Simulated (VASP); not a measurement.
# Si3Sn4 (C2/m) in VASP: notebook

Si3Sn4 is run at these levels: PBE; tasks: single point.

Everything below comes from runs of VASP 6.6.1. Logs are shortened: lines on timing, memory, paths and dates and some standing lists are left out, and cuts for length are marked.

**1. The cell of the first run**

Symmetry: C2/m, No. 12, monoclinic system. Conventional cell: a = 7.449 Å, b = 3.998 Å, c = 12.153 Å, α = 90.00°, β = 93.46°, γ = 90.00°. Within 3.5 Å of Si (site symmetry m) lie 5 Sn at 2.63 to 2.88 Å. Within 3.6 Å of Si (site symmetry 2/m) lie 6 Sn at 2.74 to 2.85 Å. Sn (site symmetry m) has 5 Si at 2.74 to 2.88 Å within 3.6 Å. Within 3.5 Å of Sn (site symmetry m) lie 3 Si at 2.63 to 2.67 Å and 1 Sn at 2.92 Å.

**2. Single point, PBE**

The input, INCAR:

```
ALGO = Normal
EDIFF = 1E-6
ENCUT = 500
GGA = PE
GGA_COMPAT = F
ISIF = 2
ISMEAR = 0
LASPH = T
LCHARG = F
LREAL = F
LWAVE = F
NBANDS = 43
NELM = 120
PREC = Accurate
SIGMA = 0.2
```

The input, KPOINTS:

```
k-points
0
Gamma
  6 6 2
```

The input, POSCAR:

```
Si3Sn4
1.0
    0.0000000000     -3.9984483641      0.0000000000
   -3.7246221284      1.9992241821     -0.0085487014
    0.7602266219      0.0000000000    -12.1289715546
Si Sn
3 4
Direct
    0.2147008294      0.4294016588      0.7131919413
    0.7852991706      0.5705983412      0.2868080587
    0.5000000000      0.0000000000      1.0000000000
    0.7989159549      0.5978319098      0.8787404625
    0.2010840451      0.4021680902      0.1212595375
    0.4763203988      0.9526407975      0.3799329259
    0.5236796012      0.0473592025      0.6200670741
```

Potentials or basis: VASP PAW PBE potentials, release 64 (Si, Sn_d).

Run with:

```console
$ cat potpaw_PBE.64/Si/POTCAR potpaw_PBE.64/Sn_d/POTCAR > POTCAR
$ mpirun -np 1 vasp_std > vasp.out
```

OUTCAR:

```text
EDIFF = 1E-6
   ENCUT = 500
   GGA = PE
   ISIF = 2
   ISMEAR = 0
   LASPH = T
   LREAL = F
   NELM = 120
   PREC = Accurate

 ion  position               nearest neighbor table
   1  0.215  0.429  0.713-   7 2.63   7 2.67   7 2.67   4 2.88   4 2.88
   2  0.785  0.571  0.287-   6 2.63   6 2.67   6 2.67   5 2.88   5 2.88
   3  0.500  0.000  0.000-   4 2.74   5 2.74   5 2.85   4 2.85   4 2.85   5 2.85
   4  0.799  0.598  0.879-   3 2.74   3 2.85   3 2.85   1 2.88   1 2.88   7 3.65   5 3.67   5 3.67

   5  0.201  0.402  0.121-   3 2.74   3 2.85   3 2.85   2 2.88   2 2.88   6 3.65   4 3.67   4 3.67

   6  0.476  0.953  0.380-   2 2.63   2 2.67   2 2.67   7 2.92   5 3.65
   7  0.524  0.047  0.620-   1 2.63   1 2.67   1 2.67   6 2.92   4 3.65

  LATTYP: Found a base centered monoclinic cell.
 ALAT       =     7.4492638776
 B/A-ratio  =     0.5367575145
 C/A-ratio  =     1.6314059161
 COS(beta)  =    -0.0602649646

  Lattice vectors:

 A1 = (  -3.7246221284,  -1.9992241820,  -0.0085487014)
 A2 = (  -3.7246221284,   1.9992241821,  -0.0085487014)
 A3 = (   0.7602266219,   0.0000000000, -12.1289715546)

Analysis of symmetry for initial positions (statically):
=====================================================================
 Subroutine PRICEL returns:
 Original cell was already a primitive cell.

 Routine SETGRP: Setting up the symmetry group for a
 base centered monoclinic supercell.

 Subroutine GETGRP returns: Found  4 space group operations
 (whereof  4 operations were pure point group operations)
 out of a pool of  4 trial point group operations.

The static configuration has the point symmetry C_2h.

Analysis of symmetry for dynamics (positions and initial velocities):
=====================================================================
 Subroutine PRICEL returns:
 Original cell was already a primitive cell.

 Routine SETGRP: Setting up the symmetry group for a
 base centered monoclinic supercell.

 Subroutine GETGRP returns: Found  4 space group operations
 (whereof  4 operations were pure point group operations)
 out of a pool of  4 trial point group operations.

The dynamic configuration has the point symmetry C_2h.

 Subroutine INISYM returns: Found  4 space group operations
 (whereof  4 operations are pure point group operations),
 and found     1 'primitive' translations

[... 108 lines left out ...]
   IBRION =     -1    ionic relax: 0-MD 1-quasi-New 2-CG
   NFREE  =      0    steps in history (QN), initial steepest desc. (CG)
   ISIF   =      2    stress and relaxation
   ISYM   =      2    0-nonsym 1-usesym 2-fastsym
   POTIM  = 0.5000    time-step for ionic-motion
   TEBEG  =    0.0;   TEEND  =   0.0 temperature during run
   PSTRESS=    0.0 pullay stress
   NELECT =      68.0000    total number of electrons
   NUPDOWN=      -1.0000    fix difference up-down
   EMIN   =  10.00;   EMAX   =-10.00  energy-range for DOS
   EFERMI =   0.00;   METHOD = LEGACY
   ISMEAR =     0;   SIGMA  =   0.20  broadening in eV -4-tet -1-fermi 0-gaus
   EFERMI_NEDOS =   21; number of points for ismear=-14 and -15
   IALGO  =     38    algorithm
   IMIX   =      4    mixing-type and parameters
     AMIX     =   0.40;   BMIX     =  1.00
     AMIX_MAG =   1.60;   BMIX_MAG =  1.00
  volume/ion in A,a.u.               =      25.81       174.16
  Fermi-wavevector in a.u.,A,eV,Ry     =   1.182019  2.233692 19.009633  1.397169
  Thomas-Fermi vector in A             =   2.318281
   LORBIT       =      0    0 simple, 1 ext, 2 COOP (PROOUT), +10 PAW based schemes
   GGA     = PE    functional components
   LHFCALC =     F    Hartree Fock is set to
   AEXX    =    0.0000 exact exchange contribution
   IVDW    =     0    specifies the selected vdW correction
   LEPSILON=     F    determine dielectric tensor
   LRPA    =     F    only Hartree local field effects (RPA)
 non-spin polarized calculation
 Gauss-broadening in eV      SIGMA  =   0.20
  energy-cutoff  :      500.00
  volume of cell :      180.66
 maximum number of plane-waves:      4610
 NGX is ok and might be reduce to    30
   NGX = 15   NGY = 15   NGZ = 45

 number of electron      67.9999988 magnetization

 Free energy of the ion-electron system (eV)
  ---------------------------------------------------
  ext. energy  EPLUGINS =         0.00000000
  ---------------------------------------------------
  free energy    TOTEN  =       -29.72441224 eV

  energy without entropy =      -29.66720738  energy(sigma->0) =      -29.69580981

 E-fermi :   6.3999     XC(G=0):  -9.6447

 val. band max:        6.3724543579   @ k =   0.5000   0.1667  -0.0000
 cond. band min:       6.4191727300   @ k =   0.1667   0.1667   0.5000
 fundamental gap:      0.0467183720
 Fermi energy:         6.3999442482

 k-point     1 :       0.0000    0.0000    0.0000
  band No.  band energies     occupation
      1     -14.9781      2.00000
      2     -14.9440      2.00000
      3     -14.9272      2.00000
      4     -14.9228      2.00000
      5     -14.9187      2.00000
      6     -14.9113      2.00000
[... 1093 lines left out ...]
     42      10.8732      0.00000
     43      11.6826      0.00000

 [... further k-points ...]

------------------------ aborting loop because EDIFF is reached ----------------------------------------

  FORCE on cell =-STRESS in cart. coord.  units (eV):
  Direction    XX          YY          ZZ          XY          YZ          ZX
  --------------------------------------------------------------------------------------
  -------------------------------------------------------------------------------------
  Total        0.3859412      0.0776351     -0.1792488     -0.0000000      0.0000000     -0.0100998
  in kB        3.4227213      0.6885073     -1.5896688     -0.0000000      0.0000000     -0.0895704
  external PRESSURE =       0.8405200 kB  Pullay stress =       0.0000000 kB

 VOLUME and BASIS-vectors are now :
 -----------------------------------------------------------------------------
  energy-cutoff  :      500.00
  volume of cell :      180.66
      direct lattice vectors                 reciprocal lattice vectors
     0.000000000 -3.998448364  0.000000000    -0.134222497 -0.250097015 -0.008412874
    -3.724622128  1.999224182 -0.008548701    -0.268444993  0.000000000 -0.016825749
     0.760226622  0.000000000-12.128971555     0.000189205  0.000000000 -0.082435362

 POSITION                                       TOTAL-FORCE (eV/Angst)
 -----------------------------------------------------------------------------------
     -1.05717      0.00000     -8.65396        -0.049038      0.000000     -0.038067
     -1.90722     -1.99922     -3.48356         0.049038     -0.000000      0.038067
      0.00000     -1.99922      0.00000        -0.000000      0.000000      0.000000
     -1.55866     -1.99922    -10.66333         0.035432     -0.000000      0.004777
     -1.40574      0.00000     -1.47419        -0.035432      0.000000     -0.004777
     -3.25939     -0.00000     -4.61634        -0.038615      0.000000      0.000899
      0.29500     -1.99922     -7.52118         0.038615     -0.000000     -0.000899
 -----------------------------------------------------------------------------------
    total drift:                                0.000000     -0.000000     -0.000000

  FREE ENERGIE OF THE ION-ELECTRON SYSTEM (eV)
  ---------------------------------------------------
  free  energy   TOTEN  =       -29.7244122367 eV

  energy  without entropy=      -29.6672073794  energy(sigma->0) =      -29.69580981
```

OSZICAR:

```text
N       E                     dE             d eps       ncg     rms          rms(c)
DAV:   1     0.658534751132E+03    0.65853E+03   -0.31472E+04  2313   0.206E+03
DAV:   2     0.681163303354E+02   -0.59042E+03   -0.57657E+03  2236   0.562E+02
DAV:   3    -0.250392543391E+02   -0.93156E+02   -0.91080E+02  2551   0.190E+02
DAV:   4    -0.300413599917E+02   -0.50021E+01   -0.49435E+01  2704   0.462E+01
DAV:   5    -0.301937943384E+02   -0.15243E+00   -0.15224E+00  2986   0.846E+00    0.581E+00
DAV:   6    -0.297682505939E+02    0.42554E+00   -0.81871E-01  2791   0.524E+00    0.330E+00
DAV:   7    -0.297271123208E+02    0.41138E-01   -0.40668E-01  3160   0.465E+00    0.920E-01
DAV:   8    -0.297237180941E+02    0.33942E-02   -0.62562E-02  2677   0.174E+00    0.345E-01
DAV:   9    -0.297241377185E+02   -0.41962E-03   -0.10896E-02  2661   0.570E-01    0.128E-01
DAV:  10    -0.297242668785E+02   -0.12916E-03   -0.94177E-04  3059   0.181E-01    0.646E-02
DAV:  11    -0.297243895276E+02   -0.12265E-03   -0.22610E-04  2956   0.110E-01    0.203E-02
DAV:  12    -0.297244094227E+02   -0.19895E-04   -0.41782E-05  2592   0.547E-02    0.102E-02
DAV:  13    -0.297244117977E+02   -0.23750E-05   -0.11413E-05  2574   0.166E-02    0.232E-03
DAV:  14    -0.297244122367E+02   -0.43900E-06   -0.11264E-06  1806   0.801E-03
   1 F= -.29724412E+02 E0= -.29695810E+02  d E =-.572049E-01
```

stdout:

```text
POSCAR found type information on POSCAR SiSn
 POSCAR found :  2 types and       7 ions
 scaLAPACK will be used
 LDA part: xc-table for (Slater+PW92), standard interpolation
 POSCAR, INCAR and KPOINTS ok, starting setup
 FFT: planning ... GRIDC
 FFT: planning ... GRID_SOFT
 FFT: planning ... GRID
 WAVECAR not read
 entering main loop
```

Wall time 2.4 min (1 thread of Intel Xeon 6975P-C (Granite Rapids), shared host); peak memory 0.34 GiB.

What came out:

| Property | Result |
| --- | --- |
| Free energy | -29.7244 eV |
| Pressure | 0.1 GPa |
| Largest force | 0.062 eV/Å |
| Band gap on the k mesh | zero (band 34 reaches 7.47 eV, above the bottom of band 35 at 5.73 eV) |

Forces in eV/Å, atoms in the order of the input:
```
Si  -0.049  0.000 -0.038
Si   0.049  0.000  0.038
Si   0.000  0.000  0.000
Sn   0.035  0.000  0.005
Sn  -0.035  0.000 -0.005
Sn  -0.039  0.000  0.001
Sn   0.039  0.000 -0.001
```

Caveat: spin-orbit coupling is left out, which moves the levels of the heavy elements.

[end of part 1 of 2]
